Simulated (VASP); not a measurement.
Crystal: RbPbO.

```
CELL_PARAMETERS angstrom
4.14646 0.00000 0.00000
0.00000 4.14646 0.00000
0.00000 0.00000 9.29757
ATOMIC_POSITIONS crystal
Pb 0.00000 0.50000 0.13100
Pb 0.50000 0.00000 0.86900
O 0.00000 0.00000 0.00000
O 0.50000 0.50000 0.00000
Rb 0.00000 0.50000 0.67200
Rb 0.50000 0.00000 0.32800
```

Base run:

```yaml
Program: VASP 6.6.1
Functional: PBE
Potentials_or_basis: VASP PAW PBE potentials, release 64 (Pb_d, O, Rb_sv)
Cutoff: 600 eV
k_mesh: 4 × 4 × 2, shifted
Occupations: gaussian, width 0.0288 eV
Spin: no spin polarisation
```

Its results: band gap on the k mesh 0.16 eV (least direct gap 0.58 eV); pressure 4.0 GPa; largest force 1.015 eV/Å.

Q: The run is repeated on the same cell with these changes: k mesh from 4 × 4 × 2, shifted to 4 × 4 × 2, through Γ. What comes out?

A: Band gap on the k mesh zero (bands 29 and 30 overlap by 1.14 eV); pressure 4.3 GPa; largest force 1.202 eV/Å.

Caveats: some runs use coarse meshes; spin-orbit coupling is left out, which moves the levels of the heavy elements; forces of over 1 eV/Å act on the atoms, so gaps and moduli don't describe the material at rest; the cell stands under pressure (at least some runs); a shifted mesh leaves out Γ, where band edges can lie (at least some runs).

A k mesh can miss the band edges.

Time and hardware: of two timed runs behind this (PBE single point; inputs of 6 atoms), the shorter needed 29 s of wall time and the longer 1.7 min, on one MPI rank of Intel Xeon 8481C. Launch command: `mpirun -np 1 vasp_std > vasp.out`. The hosts were shared, so the times are rough.
